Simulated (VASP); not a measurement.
# Y (Im-3m) in VASP: further runs, part 2 of 2

VASP 6.6.1. The steps go on from the part before.

**4. Relaxation of cell and atoms, PBEsol**

INCAR reads:

```
SYSTEM = Y
ALGO = Normal
EDIFF = 1E-7
EDIFFG = -0.05
ENCUT = 500
GGA = PS
GGA_COMPAT = .FALSE.
IBRION = 2
ISIF = 3
ISMEAR = 0
LASPH = .TRUE.
LCHARG = .FALSE.
LREAL = .FALSE.
LWAVE = .FALSE.
NELM = 120
NELMIN = 4
NSW = 80
PREC = Accurate
SIGMA = 0.1
```

KPOINTS reads:

```
k-points
0
G
  8 8 8
  0 0 0
```

POSCAR reads:

```
Y
1.0
   -1.7474148972      1.7474148972      1.7474148972
    1.7474148972     -1.7474148972      1.7474148972
    1.7474148972      1.7474148972     -1.7474148972
Y
1
Direct
    0.0000000000      0.0000000000      0.0000000000
```

Potentials or basis: VASP PAW PBE potentials, release 64 (Y_sv).

On the command line:

```
$ cat potpaw_PBE.64/Y_sv/POTCAR > POTCAR
$ mpirun -np 1 vasp_std > vasp.out
```

OUTCAR:

```text
SYSTEM = Y
   EDIFF = 1E-7
   EDIFFG = -0.05
   ENCUT = 500
   GGA = PS
   IBRION = 2
   ISIF = 3
   ISMEAR = 0
   LASPH = .TRUE.
   LREAL = .FALSE.
   NELM = 120
   NELMIN = 4
   NSW = 80
   PREC = Accurate

 ion  position               nearest neighbor table
   1  0.000  0.000  0.000-

  LATTYP: Found a body centered cubic cell.
 ALAT       =     3.4948297944

  Lattice vectors:

 A1 = (  -1.7474148972,   1.7474148972,   1.7474148972)
 A2 = (   1.7474148972,  -1.7474148972,   1.7474148972)
 A3 = (   1.7474148972,   1.7474148972,  -1.7474148972)

Analysis of symmetry for initial positions (statically):
=====================================================================
 Subroutine PRICEL returns:
 Original cell was already a primitive cell.

 Routine SETGRP: Setting up the symmetry group for a
 body centered cubic supercell.

 Subroutine GETGRP returns: Found 48 space group operations
 (whereof 48 operations were pure point group operations)
 out of a pool of 48 trial point group operations.

The static configuration has the point symmetry O_h .

Analysis of symmetry for dynamics (positions and initial velocities):
=====================================================================
 Subroutine PRICEL returns:
 Original cell was already a primitive cell.

 Routine SETGRP: Setting up the symmetry group for a
 body centered cubic supercell.

 Subroutine GETGRP returns: Found 48 space group operations
 (whereof 48 operations were pure point group operations)
 out of a pool of 48 trial point group operations.

The dynamic configuration has the point symmetry O_h .

 Subroutine INISYM returns: Found 48 space group operations
 (whereof 48 operations are pure point group operations),
 and found     1 'primitive' translations

----------------------------------------------------------------------------------------

                                     Primitive cell

  volume of cell :      21.3426

  direct lattice vectors                    reciprocal lattice vectors
    -1.747414897  1.747414897  1.747414897     0.000000000  0.286136968  0.286136968
     1.747414897 -1.747414897  1.747414897     0.286136968  0.000000000  0.286136968
     1.747414897  1.747414897 -1.747414897     0.286136968  0.286136968  0.000000000

  length of vectors
     3.026611384  3.026611384  3.026611384     0.404658780  0.404658780  0.404658780

  position of ions in fractional coordinates (direct lattice)
     0.000000000  0.000000000  0.000000000

  ion indices of the primitive-cell ions
   primitive index   ion index
                 1           1

----------------------------------------------------------------------------------------

 KPOINTS: k-points

Automatic generation of k-mesh.
 Grid dimensions read from file:
 generate k-points for:    8    8    8

 Generating k-lattice:

  Cartesian coordinates                     Fractional coordinates (reciprocal lattice)
     0.000000000  0.035767121  0.035767121     0.125000000  0.000000000  0.000000000
     0.035767121  0.000000000  0.035767121     0.000000000  0.125000000  0.000000000
     0.035767121  0.035767121  0.000000000     0.000000000  0.000000000  0.125000000

  Length of vectors
     0.050582348  0.050582348  0.050582348

  Shift w.r.t. Gamma in fractional coordinates (k-lattice)
     0.000000000  0.000000000  0.000000000

 Subroutine IBZKPT returns following result:
 ===========================================

 Found     29 irreducible k-points:

 Following reciprocal coordinates:
            Coordinates               Weight
  0.000000  0.000000  0.000000      1.000000
  0.125000  0.000000  0.000000     12.000000
  0.250000  0.000000  0.000000     12.000000
  0.375000  0.000000  0.000000     12.000000
  0.500000  0.000000  0.000000      6.000000
  0.125000  0.125000  0.000000     24.000000
[... 16 lines left out ...]
 -0.250000  0.250000  0.250000      6.000000
 -0.375000  0.375000  0.250000     24.000000
 [... further k-points ...]
   k-points           NKPTS =     29   k-points in BZ     NKDIM =     29   number of bands    NBANDS=      9
   number of dos      NEDOS =    301   number of ions     NIONS =      1
   total plane-waves  NPLWV =  13824
   dimension x,y,z NGX =    24 NGY =   24 NGZ =   24
   dimension x,y,z NGXF=    48 NGYF=   48 NGZF=   48
   ions per type =               1
   NGX,Y,Z   is equivalent  to a cutoff of  13.18, 13.18, 13.18 a.u.
   NGXF,Y,Z  is equivalent  to a cutoff of  26.37, 26.37, 26.37 a.u.
 SYSTEM =  Y
   PREC   = accura    normal or accurate (medium, high low for compatibility)
   ISTART =      0    job   : 0-new  1-cont  2-samecut
   ICHARG =      2    charge: 1-file 2-atom 10-const
   ISPIN  =      1    spin polarized calculation?
   LNONCOLLINEAR =      F non collinear calculations
   LSORBIT =      F    spin-orbit coupling
   LASPH  =      T    aspherical Exc in radial PAW
   ENCUT  =  500.0 eV  36.75 Ry    6.06 a.u.   5.52  5.52  5.52*2*pi/ulx,y,z
   NELM   =    120;   NELMIN=  4; NELMDL= -5     # of ELM steps
   EDIFF  = 0.1E-06   stopping-criterion for ELM
   LREAL  =      F    real-space projection
   EDIFFG = -.5E-01   stopping-criterion for IOM
   NSW    =     80    number of steps for IOM
   IBRION =      2    ionic relax: 0-MD 1-quasi-New 2-CG
   NFREE  =      1    steps in history (QN), initial steepest desc. (CG)
   ISIF   =      3    stress and relaxation
   ISYM   =      2    0-nonsym 1-usesym 2-fastsym
   POTIM  = 0.5000    time-step for ionic-motion
   TEBEG  =    0.0;   TEEND  =   0.0 temperature during run
   PSTRESS=    0.0 pullay stress
   NELECT =      11.0000    total number of electrons
   NUPDOWN=      -1.0000    fix difference up-down
   EMIN   =  10.00;   EMAX   =-10.00  energy-range for DOS
   EFERMI =   0.00;   METHOD = LEGACY
   ISMEAR =     0;   SIGMA  =   0.10  broadening in eV -4-tet -1-fermi 0-gaus
   EFERMI_NEDOS =   21; number of points for ismear=-14 and -15
   IALGO  =     38    algorithm
   IMIX   =      4    mixing-type and parameters
     AMIX     =   0.40;   BMIX     =  1.00
     AMIX_MAG =   1.60;   BMIX_MAG =  1.00
  volume/ion in A,a.u.               =      21.34       144.03
  Fermi-wavevector in a.u.,A,eV,Ry     =   1.312572  2.480401 23.440721  1.722844
  Thomas-Fermi vector in A             =   2.442955
   LORBIT       =      0    0 simple, 1 ext, 2 COOP (PROOUT), +10 PAW based schemes
   GGA     = PS    functional components
   LHFCALC =     F    Hartree Fock is set to
   AEXX    =    0.0000 exact exchange contribution
   IVDW    =     0    specifies the selected vdW correction
   LEPSILON=     F    determine dielectric tensor
   LRPA    =     F    only Hartree local field effects (RPA)
 conjugate gradient relaxation of ions
 non-spin polarized calculation
 Gauss-broadening in eV      SIGMA  =   0.10
  energy-cutoff  :      500.00
  volume of cell :       21.34
 maximum number of plane-waves:       559
 NGX is ok and might be reduce to    24
   NGX = 11   NGY = 11   NGZ = 11

--------------------------------------- Ionic step        1  -------------------------------------------

 number of electron      10.9999999 magnetization

 Free energy of the ion-electron system (eV)
  ---------------------------------------------------
  ext. energy  EPLUGINS =         0.00000000
  ---------------------------------------------------
  free energy    TOTEN  =        -6.04192247 eV

  energy without entropy =       -6.02784159  energy(sigma->0) =       -6.03488203

 E-fermi :   5.2883     XC(G=0): -11.3756

 val. band max:        5.2524107834   @ k =  -0.3750  -0.3750   0.1250
 cond. band min:       5.2938942318   @ k =  -0.3750   0.5000   0.1250
 fundamental gap:      0.0414834484
 Fermi energy:         5.2883018808

 k-point     1 :       0.0000    0.0000    0.0000
  band No.  band energies     occupation
      1     -36.6320      2.00000
      2     -15.6224      2.00000
      3     -15.6224      2.00000
      4     -15.6224      2.00000
      5       0.2692      2.00000
      6       7.4747      0.00000
      7       7.4747      0.00000
      8       7.4747      0.00000
      9      10.4469      0.00000
[... 343 lines left out ...]
  energy  without entropy=       -6.6525963856  energy(sigma->0) =       -6.65978907

--------------------------------------- Ionic step        3  -------------------------------------------

 number of electron      10.9999998 magnetization

 Free energy of the ion-electron system (eV)
  ---------------------------------------------------
  ext. energy  EPLUGINS =         0.00000000
  ---------------------------------------------------
  free energy    TOTEN  =        -6.69319829 eV

  energy without entropy =       -6.68002760  energy(sigma->0) =       -6.68661294

 E-fermi :   3.2745     XC(G=0):  -9.7377

 val. band max:        3.2720236175   @ k =   0.2500   0.2500   0.1250
 cond. band min:       3.3438450917   @ k =   0.2500   0.1250   0.1250
 fundamental gap:      0.0718214743
 Fermi energy:         3.2745152604

 k-point     1 :       0.0000    0.0000    0.0000
  band No.  band energies     occupation
      1     -39.3655      2.00000
      2     -19.0394      2.00000
      3     -19.0394      2.00000
      4     -19.0394      2.00000
      5      -1.6390      2.00000
      6       4.9709      0.00000
      7       4.9709      0.00000
      8       4.9709      0.00000
      9       7.0273      0.00000
[... 304 lines left out ...]
  FREE ENERGIE OF THE ION-ELECTRON SYSTEM (eV)
  ---------------------------------------------------
  free  energy   TOTEN  =        -6.6931982870 eV

  energy  without entropy=       -6.6800276005  energy(sigma->0) =       -6.68661294

 reached required accuracy - stopping structural energy minimisation
```

OSZICAR:

```text
N       E                     dE             d eps       ncg     rms          rms(c)
DAV:   1     0.222522738013E+02    0.22252E+02   -0.59635E+03   522   0.112E+03
DAV:   2    -0.528818296814E+01   -0.27540E+02   -0.26820E+02   630   0.172E+02
DAV:   3    -0.610474835320E+01   -0.81657E+00   -0.80368E+00   747   0.205E+01
[... 30 lines left out ...]
DAV:   6    -0.669186695278E+01   -0.38539E-02   -0.34803E-03   825   0.374E-01    0.214E-01
DAV:   7    -0.669319274932E+01   -0.13258E-02   -0.21472E-03   800   0.318E-01    0.318E-02
DAV:   8    -0.669319525850E+01   -0.25092E-05   -0.44946E-05   693   0.431E-02    0.412E-03
DAV:   9    -0.669319826472E+01   -0.30062E-05   -0.97495E-06   800   0.155E-02    0.323E-03
DAV:  10    -0.669319828699E+01   -0.22274E-07   -0.19890E-07   507   0.343E-03
   3 F= -.66931983E+01 E0= -.66866129E+01  d E =-.651276E+00
```

Wall time 22 s (1 thread of Intel Xeon Platinum 8488C (Sapphire Rapids), shared host); peak memory 0.15 GiB.

What came out:

| Property | Result |
| --- | --- |
| Free energy | -6.6932 eV |
| Relaxed volume | 31.21 Å³/atom |
| Relaxed cell | a = 3.435 Å, b = 3.435 Å, c = 3.435 Å, α = 109.47°, β = 109.47°, γ = 109.47° |
| Space group after relaxing (to 0.1 Å) | Im-3m (No. 229) |
| Energy gained by relaxing | 651.3 meV/atom |
| Ionic steps | 3 |
| Pressure after relaxing | 0.2 GPa |
| Band gap on the k mesh | zero (an odd number of electrons rules out a gap without spin polarisation) |

The path:
```csv
step,energy change (eV),largest force (eV/Å),pressure (GPa),volume (Å³)
1,0.0000,0.0000,26.15,21.34
2,-0.6251,0.0000,-2.98,34.01
3,-0.6513,0.0000,0.17,31.21
```

Final structure:
```
Y
1.0
    -1.98339    1.98339    1.98339
     1.98339   -1.98339    1.98339
     1.98339    1.98339   -1.98339
Y
1
Direct
  0.00000 0.00000 0.00000
```

Levels at points of the mesh, in eV from the Fermi level:
| k point | band 1 | band 2 | band 3 | band 4 | band 5 | band 6 | band 7 | band 8 | band 9 |
| --- | --- | --- | --- | --- | --- | --- | --- | --- | --- |
| (0.00, 0.00, 0.00) | -42.64 | -22.31 | -22.31 | -22.31 | -4.91 | 1.70 | 1.70 | 1.70 | 3.75 |
| (0.50, 0.00, 0.00) | -42.56 | -22.97 | -22.52 | -22.32 | -2.09 | 0.12 | 0.91 | 3.69 | 4.38 |
| (0.50, 0.50, 0.50) | -42.49 | -22.77 | -22.77 | -22.77 | -1.59 | -1.59 | 5.58 | 5.58 | 5.58 |

Caveat: the volume moved by over 15 % at a fixed basis, so the end points are rough; the PAW data sets were made with another functional, which shifts forces and pressure a little.

**5. Overview**

```csv
task,cell,gap on the mesh (eV),pressure (GPa)
single point,"a = 3.027 Å, angles 109.5°, 1 atom",none,26.1
single point,"a = 3.440 Å, angles 109.5°, 1 atom",none,0.0
relaxation of cell and atoms,"relaxed from a = 3.027 Å, angles 109.5°, 1 atom",none,0.2
```

Alike in all rows: level PBEsol; potentials or basis VASP PAW PBE potentials, release 64 (Y_sv); no spin polarisation; k mesh 8 × 8 × 8; cutoff (eV) 500; smearing gaussian 0.1 eV.

Caveats: the PAW data sets were made with another functional, which shifts forces and pressure a little; the cell stands under pressure (at least some runs); the volume moved by over 15 % at a fixed basis, so the end points are rough (at least some runs).

Absolute energies hang on the potentials; compare differences alone.

The gap in the log of VASP goes by the Fermi energy; the results here count the filled bands.